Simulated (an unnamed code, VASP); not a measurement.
**One calculation of Pt2C, two programs**

```xyz
3
Lattice="2.8582 0.0000 0.0000 0.0000 2.8582 0.0000 0.0000 0.0000 4.9916" Properties=species:S:1:pos:R:3 pbc="T T T"
Pt    1.4291    0.0000    3.5734
Pt    0.0000    1.4291    1.4182
C     0.0000    0.0000    0.0000
```

Change from the starting cell: species swapped into the Ta2H type (P-4m2, No. 115).

Alike in both runs: task relaxation of cell and atoms; functional PBE; k mesh 16 × 16 × 10; occupations gaussian, width 0.1 eV; no spin polarisation.

|  | VASP | unnamed code |
| --- | --- | --- |
| version | VASP 6.6.1 | unnamed code |
| potentials or method | VASP PAW PBE potentials, release 64 (Pt, C) | scalar-relativistic, plane waves, PAW |
| plane-wave cutoff (eV) | 600 | 420 |
| valence electrons in the cell | 24 | 40 |

```tsv
	VASP	unnamed code	unnamed code less VASP
gap on the k mesh at the Fermi level, each at its own relaxed structure (eV)	none	none	-
relaxed volume (Å³/atom)	13.53	13.55	+0.018
relaxed length of the cell vector where the two differ most in proportion (Å)	2.827	2.830	+0.0037
```

A gap of «none» marks a metal or a gap that the smearing closes. VASP's potentials hold 24 valence electrons a cell and the unnamed code's 40, so a difference there can come from the potentials and not from the codes.

Spin-orbit coupling is off throughout.

Time and hardware:

|  | VASP | unnamed code |
| --- | --- | --- |
| wall time | not given | 164 s |
| run on | 1 core | 1 thread |
| processor | virtual AMD Turin | Arm Neoverse V1 |
| launch command | `mpirun -np 1 vasp_std > vasp.out` | `dft run input.yaml --threads 1 --pin off --max-ram 2560MiB --backend cpu --events-out ev --progress --plain --runs-dir out` |

Each run was timed once on a host shared with other jobs, which can slow it. The unnamed code's time covers its whole relaxation, of 7 steps. The unnamed code was a development build. These times show the scale of the cost.
